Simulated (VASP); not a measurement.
A run of VASP 6.6.1 is set up as follows.

Contents of INCAR:

```
SYSTEM = Ti7SiO15
PREC = Accurate
ENCUT = 520
EDIFF = 1E-6
ISMEAR = -1
SIGMA = 0.01
LREAL = .False.
LASPH = .True.
NELM = 120
ALGO = Normal
ISIF = 2
LWAVE = .False.
LCHARG = .False.
GGA = PE
NBANDS = 106
GGA_COMPAT = .False.
```

Contents of KPOINTS:

```
Automatic mesh
0
Gamma
  1 1 1
  0.25 0.25 0.25
```

The input POSCAR:

```
Ti7SiO15
1.0
    4.6435389800      4.6435389800      0.0000000000
   -4.6435389800      4.6435389800      0.0000000000
    0.0000000000      0.0000000000      5.9273749100
Ti Si O
7 1 15
Direct
   -0.0034273428      0.4883910762      0.0004575381
    0.5020382105      0.0468685632     -0.0345542509
   -0.0071468120     -0.0060043644      0.2382926711
   -0.0129875081      0.4825341210      0.5013723689
    0.4942960552     -0.0073713175      0.4708519441
   -0.0010133435     -0.0167836429      0.7385227131
    0.4959526581      0.4731584056      0.7556053174
    0.4414834265      0.5002887905      0.3073266037
    0.1967399227      0.5064666217      0.2642932198
    0.6961285377      0.0048040945      0.2358823292
    0.0035422336      0.1936913858     -0.0001896286
    0.0007569658      0.8028822448      0.0019870516
    0.5228870718      0.4896292483      0.0554125570
    0.3089408760      0.0096439376      0.2340592625
    0.8288124675      0.4917796555      0.2609548111
    0.2085166086      0.4969108712      0.7695470709
    0.6976355779     -0.0005340754      0.7444764448
    0.0076358786      0.1904337411      0.5078072580
    0.5007437237      0.6859537550      0.4807087527
    0.0002911572      0.8029487889      0.4983151977
    0.4927735096      0.3048801800      0.4724966857
    0.3111620267     -0.0163836247      0.7434550820
    0.8083633014      0.4980835759      0.7565846716
```

Potentials or basis: VASP PAW PBE potentials, release 64 (Ti_sv, Si, O).

Launch:

```bash
$ cat potpaw_PBE.64/Ti_sv/POTCAR potpaw_PBE.64/Si/POTCAR potpaw_PBE.64/O/POTCAR > POTCAR
$ mpirun -np 1 vasp_std > vasp.out
```

What does it give for the band gap on the k mesh?

0.31 eV.

Predict the largest force.

0.354 eV/Å.

Predict the pressure.

5.0 GPa.

Stress tensor (GPa, compression positive):
```
 3.96  3.08 -1.21
 3.08  3.81  0.92
-1.21  0.92  7.12
```

Cost: the PBE single point behind this (23 atoms in its input) took 4.3 min on one MPI rank of Intel Xeon (Emerald Rapids). The host was shared with other jobs, which can slow a run.
